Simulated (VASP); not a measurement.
# Mn (Fd-3m) in VASP: a series of runs

Mn is run at these levels: BLYP; tasks: single point.

Everything below comes from runs of VASP 6.6.1. Logs are shortened: lines on timing, memory, paths and dates and some standing lists are left out, and cuts for length are marked.

**1. The cell of the first run**

It takes space group Fd-3m (No. 227, cubic). The conventional cell has a = 5.015 Å, b = 5.015 Å, c = 5.015 Å, α = 90.00°, β = 90.00°, γ = 90.00°. Within 2.9 Å of Mn (site symmetry -43m) lie 4 Mn at 2.17 Å.

This isn't the form of Mn at room conditions, which is a 58-atom cubic cell.

**2. Single point, BLYP, collinear spin, ferromagnetic start**

The input, INCAR:

```
AGGAC = 1.0
AGGAX = 1.0
ALDAC = 0.0
ALDAX = 1.0
ALGO = Normal
EDIFF = 1E-7
ENCUT = 520
GGA = B5
ISIF = 2
ISMEAR = -1
ISPIN = 2
LASPH = True
LCHARG = False
LMAXMIX = 4
LORBIT = 11
LREAL = False
LWAVE = False
MAGMOM = 3 3
NBANDS = 24
NELM = 150
PREC = Accurate
SIGMA = 0.05
```

The input, KPOINTS:

```
k-points
0
Gamma
  11 11 11
```

The input, POSCAR:

```
Mn
1.0
    0.0000000000      2.5075747024      2.5075747024
    2.5075747024      0.0000000000      2.5075747024
    2.5075747024      2.5075747024      0.0000000000
Mn
2
Direct
    0.1250000000      0.1250000000      0.1250000000
    0.8750000000      0.8750000000      0.8750000000
```

Potentials or basis: VASP PAW PBE potentials, release 64 (Mn_pv).

Launch:

```sh
cat potpaw_PBE.64/Mn_pv/POTCAR > POTCAR
mpirun -np 1 vasp_std > vasp.out
```

OUTCAR:

```text
EDIFF = 1E-7
   ENCUT = 520
   GGA = B5
   ISIF = 2
   ISMEAR = -1
   ISPIN = 2
   LASPH = True
   LORBIT = 11
   LREAL = False
   NELM = 150
   PREC = Accurate

 ion  position               nearest neighbor table
   1  0.125  0.125  0.125-   2 2.17   2 2.17   2 2.17   2 2.17
   2  0.875  0.875  0.875-   1 2.17   1 2.17   1 2.17   1 2.17

  LATTYP: Found a face centered cubic cell.
 ALAT       =     5.0151494048

  Lattice vectors:

 A1 = (   0.0000000000,   2.5075747024,   2.5075747024)
 A2 = (   2.5075747024,   0.0000000000,   2.5075747024)
 A3 = (   2.5075747024,   2.5075747024,   0.0000000000)

Analysis of symmetry for initial positions (statically):
=====================================================================
 Subroutine PRICEL returns:
 Original cell was already a primitive cell.

 Routine SETGRP: Setting up the symmetry group for a
 face centered cubic supercell.

 Subroutine GETGRP returns: Found 48 space group operations
 (whereof 12 operations were pure point group operations)
 out of a pool of 48 trial point group operations.

The static configuration has the point symmetry D_3d.
 The point group associated with its full space group is O_h .

Analysis of symmetry for dynamics (positions and initial velocities):
=====================================================================
 Subroutine PRICEL returns:
 Original cell was already a primitive cell.

 Routine SETGRP: Setting up the symmetry group for a
 face centered cubic supercell.

 Subroutine GETGRP returns: Found 48 space group operations
 (whereof 12 operations were pure point group operations)
 out of a pool of 48 trial point group operations.

The dynamic configuration has the point symmetry D_3d.
 The point group associated with its full space group is O_h .

Analysis of structural, dynamic, and magnetic symmetry:
=====================================================================
 Subroutine PRICEL returns:
 Original cell was already a primitive cell.

 Routine SETGRP: Setting up the symmetry group for a
 face centered cubic supercell.

 Subroutine GETGRP returns: Found 48 space group operations
 (whereof 12 operations were pure point group operations)
 out of a pool of 48 trial point group operations.

The overall configuration has the point symmetry D_3d.
 The point group associated with its full space group is O_h .

 Subroutine INISYM returns: Found 48 space group operations
 (whereof 12 operations are pure point group operations),
 and found     1 'primitive' translations

----------------------------------------------------------------------------------------

                                     Primitive cell

  volume of cell :      31.5349

  direct lattice vectors                    reciprocal lattice vectors
     0.000000000  2.507574702  2.507574702    -0.199395854  0.199395854  0.199395854
     2.507574702  0.000000000  2.507574702     0.199395854 -0.199395854  0.199395854
     2.507574702  2.507574702  0.000000000     0.199395854  0.199395854 -0.199395854

  length of vectors
     3.546246153  3.546246153  3.546246153     0.345363750  0.345363750  0.345363750

  position of ions in fractional coordinates (direct lattice)
     0.125000000  0.125000000  0.125000000
     0.875000000  0.875000000  0.875000000

  ion indices of the primitive-cell ions
   primitive index   ion index
                 1           1
                 2           2

----------------------------------------------------------------------------------------

 KPOINTS: k-points

Automatic generation of k-mesh.
 Grid dimensions read from file:
 generate k-points for:   11   11   11

 Generating k-lattice:

  Cartesian coordinates                     Fractional coordinates (reciprocal lattice)
    -0.018126896  0.018126896  0.018126896     0.090909091  0.000000000  0.000000000
     0.018126896 -0.018126896  0.018126896     0.000000000  0.090909091  0.000000000
     0.018126896  0.018126896 -0.018126896     0.000000000  0.000000000  0.090909091

  Length of vectors
     0.031396705  0.031396705  0.031396705

  Shift w.r.t. Gamma in fractional coordinates (k-lattice)
     0.000000000  0.000000000  0.000000000

 Subroutine IBZKPT returns following result:
 ===========================================

 Found     56 irreducible k-points:

 Following reciprocal coordinates:
            Coordinates               Weight
  0.000000  0.000000  0.000000      1.000000
  0.090909  0.000000  0.000000      8.000000
  0.181818  0.000000  0.000000      8.000000
  0.272727  0.000000  0.000000      8.000000
  0.363636  0.000000  0.000000      8.000000
  0.454545  0.000000  0.000000      8.000000
[... 16 lines left out ...]
 -0.272727  0.181818  0.000000     24.000000
 -0.181818  0.181818  0.000000     12.000000
 [... further k-points ...]
   k-points           NKPTS =     56   k-points in BZ     NKDIM =     56   number of bands    NBANDS=     24
   number of dos      NEDOS =    301   number of ions     NIONS =      2
   total plane-waves  NPLWV =  21952
   dimension x,y,z NGX =    28 NGY =   28 NGZ =   28
   dimension x,y,z NGXF=    56 NGYF=   56 NGZF=   56
   ions per type =               2
   NGX,Y,Z   is equivalent  to a cutoff of  13.13, 13.13, 13.13 a.u.
   NGXF,Y,Z  is equivalent  to a cutoff of  26.25, 26.25, 26.25 a.u.
 SYSTEM =  unknown system
   PREC   = accura    normal or accurate (medium, high low for compatibility)
   ISTART =      0    job   : 0-new  1-cont  2-samecut
   ICHARG =      2    charge: 1-file 2-atom 10-const
   ISPIN  =      2    spin polarized calculation?
   LNONCOLLINEAR =      F non collinear calculations
   LSORBIT =      F    spin-orbit coupling
   LASPH  =      T    aspherical Exc in radial PAW
   ENCUT  =  520.0 eV  38.22 Ry    6.18 a.u.   6.59  6.59  6.59*2*pi/ulx,y,z
   NELM   =    150;   NELMIN=  2; NELMDL= -5     # of ELM steps
   EDIFF  = 0.1E-06   stopping-criterion for ELM
   LREAL  =      F    real-space projection
   EDIFFG = 0.1E-05   stopping-criterion for IOM
   NSW    =      0    number of steps for IOM
   IBRION =     -1    ionic relax: 0-MD 1-quasi-New 2-CG
   NFREE  =      0    steps in history (QN), initial steepest desc. (CG)
   ISIF   =      2    stress and relaxation
   ISYM   =      2    0-nonsym 1-usesym 2-fastsym
   POTIM  = 0.5000    time-step for ionic-motion
   TEBEG  =    0.0;   TEEND  =   0.0 temperature during run
   PSTRESS=    0.0 pullay stress
   NELECT =      26.0000    total number of electrons
   NUPDOWN=      -1.0000    fix difference up-down
   EMIN   =  10.00;   EMAX   =-10.00  energy-range for DOS
   EFERMI =   0.00;   METHOD = LEGACY
   ISMEAR =    -1;   SIGMA  =   0.05  broadening in eV -4-tet -1-fermi 0-gaus
   EFERMI_NEDOS =   21; number of points for ismear=-14 and -15
   IALGO  =     38    algorithm
   IMIX   =      4    mixing-type and parameters
     AMIX     =   0.40;   BMIX     =  1.00
     AMIX_MAG =   1.60;   BMIX_MAG =  1.00
  volume/ion in A,a.u.               =      15.77       106.40
  Fermi-wavevector in a.u.,A,eV,Ry     =   1.535096  2.900910 32.062377  2.356518
  Thomas-Fermi vector in A             =   2.641932
   LORBIT       =     11    0 simple, 1 ext, 2 COOP (PROOUT), +10 PAW based schemes
   GGA     = B5    functional components
   LHFCALC =     F    Hartree Fock is set to
   AEXX    =    0.0000 exact exchange contribution
   IVDW    =     0    specifies the selected vdW correction
   LEPSILON=     F    determine dielectric tensor
   LRPA    =     F    only Hartree local field effects (RPA)
 spin polarized calculation
  energy-cutoff  :      520.00
  volume of cell :       31.53
 maximum number of plane-waves:       881
   NGX = 13   NGY = 13   NGZ = 13

 number of electron      26.0000005 magnetization       0.0018061

 number of electron      26.0000005 magnetization      -0.0001401

 Free energy of the ion-electron system (eV)
  ---------------------------------------------------
  ext. energy  EPLUGINS =         0.00000000
  ---------------------------------------------------
  free energy    TOTEN  =       -13.63309307 eV

  energy without entropy =      -13.61777850  energy(sigma->0) =      -13.62543578

 E-fermi :   6.1439     XC(G=0): -10.8775

 val. band max:        6.1352189530   @ k =   0.1818   0.0000   0.0000
 cond. band min:       6.1652797103   @ k =  -0.2727   0.2727   0.0000
 fundamental gap:      0.0300607573
 Fermi energy:         6.1438792397

 spin component 1

 k-point     1 :       0.0000    0.0000    0.0000
  band No.  band energies     occupation
      1     -41.5657      1.00000
      2     -41.5657      1.00000
      3     -41.5657      1.00000
      4     -40.9146      1.00000
      5     -40.9146      1.00000
      6     -40.9146      1.00000
[... 16 lines left out ...]
     23      20.6410      0.00000
     24      21.6883      0.00000

 k-point     2 :       0.0909    0.0000    0.0000
  band No.  band energies     occupation
      1     -41.5723      1.00000
      2     -41.5723      1.00000
      3     -41.5653      1.00000
      4     -40.9164      1.00000
      5     -40.9080      1.00000
      6     -40.9080      1.00000
[... 16 lines left out ...]
     23      21.7365      0.00000
     24      22.7379      0.00000

 k-point     3 :       0.1818    0.0000    0.0000
  band No.  band energies     occupation
      1     -41.5894      1.00000
      2     -41.5894      1.00000
      3     -41.5645      1.00000
      4     -40.9207      1.00000
      5     -40.8909      1.00000
      6     -40.8909      1.00000
[... 16 lines left out ...]
     23      22.4559      0.00000
     24      23.1039      0.00000
[... 514 lines left out ...]
 k-point    23 :      -0.2727    0.1818    0.0000
  band No.  band energies     occupation
      1     -41.6868      1.00000
      2     -41.6308      1.00000
      3     -41.4919      1.00000
      4     -40.9978      1.00000
      5     -40.8493      1.00000
      6     -40.7991      1.00000
[... 16 lines left out ...]
     23      23.4058      0.00000
     24      23.9260      0.00000

 k-point    24 :      -0.1818    0.1818    0.0000
  band No.  band energies     occupation
      1     -41.6581      1.00000
      2     -41.6097      1.00000
      3     -41.5200      1.00000
      4     -40.9681      1.00000
      5     -40.8704      1.00000
      6     -40.8257      1.00000
[... 16 lines left out ...]
     23      22.2308      0.00000
     24      23.0708      0.00000

 [... further k-points ...]

 spin component 2

 k-point     1 :       0.0000    0.0000    0.0000
  band No.  band energies     occupation
      1     -41.5657      1.00000
      2     -41.5657      1.00000
      3     -41.5657      1.00000
      4     -40.9147      1.00000
      5     -40.9147      1.00000
      6     -40.9147      1.00000
[... 16 lines left out ...]
     23      20.6410      0.00000
     24      21.6884      0.00000

 k-point     2 :       0.0909    0.0000    0.0000
  band No.  band energies     occupation
      1     -41.5723      1.00000
      2     -41.5723      1.00000
      3     -41.5654      1.00000
      4     -40.9164      1.00000
      5     -40.9081      1.00000
      6     -40.9081      1.00000
[... 16 lines left out ...]
     23      21.7365      0.00000
     24      22.7379      0.00000

 k-point     3 :       0.1818    0.0000    0.0000
  band No.  band energies     occupation
      1     -41.5895      1.00000
      2     -41.5895      1.00000
      3     -41.5646      1.00000
      4     -40.9208      1.00000
      5     -40.8909      1.00000
      6     -40.8909      1.00000
[... 16 lines left out ...]
     23      22.4558      0.00000
     24      23.1038      0.00000
[... 514 lines left out ...]
 k-point    23 :      -0.2727    0.1818    0.0000
  band No.  band energies     occupation
      1     -41.6868      1.00000
      2     -41.6308      1.00000
      3     -41.4919      1.00000
      4     -40.9979      1.00000
      5     -40.8493      1.00000
      6     -40.7992      1.00000
[... 16 lines left out ...]
     23      23.4058      0.00000
     24      23.9259      0.00000

 k-point    24 :      -0.1818    0.1818    0.0000
  band No.  band energies     occupation
      1     -41.6582      1.00000
      2     -41.6097      1.00000
      3     -41.5200      1.00000
      4     -40.9682      1.00000
      5     -40.8705      1.00000
      6     -40.8257      1.00000
[... 16 lines left out ...]
     23      22.2308      0.00000
     24      23.0708      0.00000

 [... further k-points ...]
[... 5 lines left out ...]
  --------------------------------------------------------------------------------------
  -------------------------------------------------------------------------------------
  Total        0.1078563      0.1078563      0.1078563     -0.0000000      0.0000000      0.0000000
  in kB        5.4797960      5.4797960      5.4797960     -0.0000000      0.0000000      0.0000000
  external PRESSURE =       5.4797960 kB  Pullay stress =       0.0000000 kB

 VOLUME and BASIS-vectors are now :
 -----------------------------------------------------------------------------
  energy-cutoff  :      520.00
  volume of cell :       31.53
      direct lattice vectors                 reciprocal lattice vectors
     0.000000000  2.507574702  2.507574702    -0.199395854  0.199395854  0.199395854
     2.507574702  0.000000000  2.507574702     0.199395854 -0.199395854  0.199395854
     2.507574702  2.507574702  0.000000000     0.199395854  0.199395854 -0.199395854

 POSITION                                       TOTAL-FORCE (eV/Angst)
 -----------------------------------------------------------------------------------
      0.62689      0.62689      0.62689         0.000000      0.000000      0.000000
      4.38826      4.38826      4.38826        -0.000000     -0.000000     -0.000000
 -----------------------------------------------------------------------------------
    total drift:                                0.000000      0.000000     -0.000000

  FREE ENERGIE OF THE ION-ELECTRON SYSTEM (eV)
  ---------------------------------------------------
  free  energy   TOTEN  =       -13.6330930660 eV

  energy  without entropy=      -13.6177784976  energy(sigma->0) =      -13.62543578

 total charge

# of ion       s       p       d       tot
------------------------------------------
    1        0.472   6.242   5.317  12.030
    2        0.472   6.242   5.317  12.030
--------------------------------------------------
tot          0.943  12.484  10.634  24.061

 magnetization (x)

# of ion       s       p       d       tot
------------------------------------------
    1       -0.000  -0.000  -0.000  -0.000
    2       -0.000  -0.000  -0.000  -0.000
--------------------------------------------------
tot         -0.000  -0.000  -0.000  -0.000
```

It took 66 s on 1 thread of Intel Xeon 6975P-C (Granite Rapids), shared host; peak memory 0.2 GiB.

What came out:

```yaml
Free_energy: -13.6331 eV
Pressure: 0.5 GPa
Band_gap_on_the_k_mesh: zero (filled and empty bands overlap)
Net_moment: 0.00 μB per cell
Valence_electrons_inside_the_program's_atomic_spheres: Mn 12.03
```

Levels at points of the mesh, in eV from the Fermi level:
Spin up:
| k point | band 10 | band 11 | band 12 | band 13 | band 14 | band 15 | band 16 | band 17 |
| --- | --- | --- | --- | --- | --- | --- | --- | --- |
| (0.00, 0.00, 0.00) | -1.66 | -1.66 | -1.66 | 0.37 | 0.37 | 0.37 | 2.13 | 2.13 |
Spin down:
| k point | band 11 | band 12 | band 13 | band 14 | band 15 | band 16 |
| --- | --- | --- | --- | --- | --- | --- |
| (0.00, 0.00, 0.00) | -1.66 | -1.66 | 0.37 | 0.37 | 0.37 | 2.13 |

Caveat: the moments typed at the start vanished in this run; the PAW data sets were made with another functional, which shifts forces and pressure a little.

**3. Single point, BLYP, collinear spin, antiferromagnetic start (13.88 Å³/atom)**

This run uses another cell than the first one, of 13.88 Å³/atom.

The input, INCAR:

```
  PREC = Accurate
  ENCUT = 520
  EDIFF = 1E-6
  ISMEAR = -1
  SIGMA = 0.05
  LREAL = F
  LASPH = T
  NELM = 150
  ALGO = Normal
  ISIF = 2
  LWAVE = F
  LCHARG = F
  ISPIN = 2
  MAGMOM = -1.53 1.53
  LORBIT = 11
  LMAXMIX = 4
  GGA = B5
  ALDAX = 1.0
  AGGAX = 1.0
  AGGAC = 1.0
  ALDAC = 0.0
  NBANDS = 24
```

The input, KPOINTS:

```
regular mesh
0
Gamma
  12 12 12
```

The input, POSCAR:

```
Mn
1.0
    0.0000000000      2.4029686445      2.4029686445
    2.4029686445      0.0000000000      2.4029686445
    2.4029686445      2.4029686445      0.0000000000
Mn
2
Direct
    0.1250000000      0.1250000000      0.1250000000
    0.8750000000      0.8750000000      0.8750000000
```

Potentials or basis: VASP PAW PBE potentials, release 64 (Mn_pv).

Launch:

```sh
cat potpaw_PBE.64/Mn_pv/POTCAR > POTCAR
mpirun -np 1 vasp_std > vasp.out
```

Run time: 62 s. Hardware: 1 thread of Intel Xeon 6975P-C (Granite Rapids), shared host; peak memory 0.21 GiB.

Results (log left out):

- Free energy: -13.3904 eV
- Pressure: 25.6 GPa
- Band gap on the k mesh: zero (filled and empty bands overlap)
- Net moment: 0.00 μB per cell
- Site moments: Mn -0.80, +0.80 μB
- Valence electrons inside the program's atomic spheres: Mn 12.24

Levels at points of the mesh, in eV from the Fermi level:
Spin up:
| k point | band 10 | band 11 | band 12 | band 13 | band 14 | band 15 | band 16 | band 17 |
| --- | --- | --- | --- | --- | --- | --- | --- | --- |
| (0.00, 0.00, 0.00) | -2.04 | -2.04 | -2.04 | 0.35 | 0.35 | 0.35 | 2.46 | 2.46 |
| (0.50, 0.00, 0.00) | -2.42 | -2.10 | -2.10 | -0.41 | 1.11 | 1.11 | 2.08 | 2.08 |
| (0.50, 0.50, 0.00) | -2.01 | -0.64 | -0.52 | -0.51 | 0.33 | 2.30 | 2.30 | 3.66 |
Spin down:
| k point | band 10 | band 11 | band 12 | band 13 | band 14 | band 15 | band 16 | band 17 |
| --- | --- | --- | --- | --- | --- | --- | --- | --- |
| (0.00, 0.00, 0.00) | -2.04 | -2.04 | -2.04 | 0.35 | 0.35 | 0.35 | 2.46 | 2.46 |
| (0.50, 0.00, 0.00) | -2.42 | -2.10 | -2.10 | -0.41 | 1.11 | 1.11 | 2.08 | 2.08 |
| (0.50, 0.50, 0.00) | -2.01 | -0.64 | -0.52 | -0.51 | 0.33 | 2.30 | 2.30 | 3.66 |

Caveat: atoms lie so close that the PAW spheres overlap strongly, which falsifies energies and pressures; the cell stands under pressure; the antiferromagnetic order is the one typed at the start, and another may lie lower; the PAW data sets were made with another functional, which shifts forces and pressure a little.

(Continued in part 2 of 2.)

The gap in the log of VASP goes by the Fermi energy; the results here count the filled bands.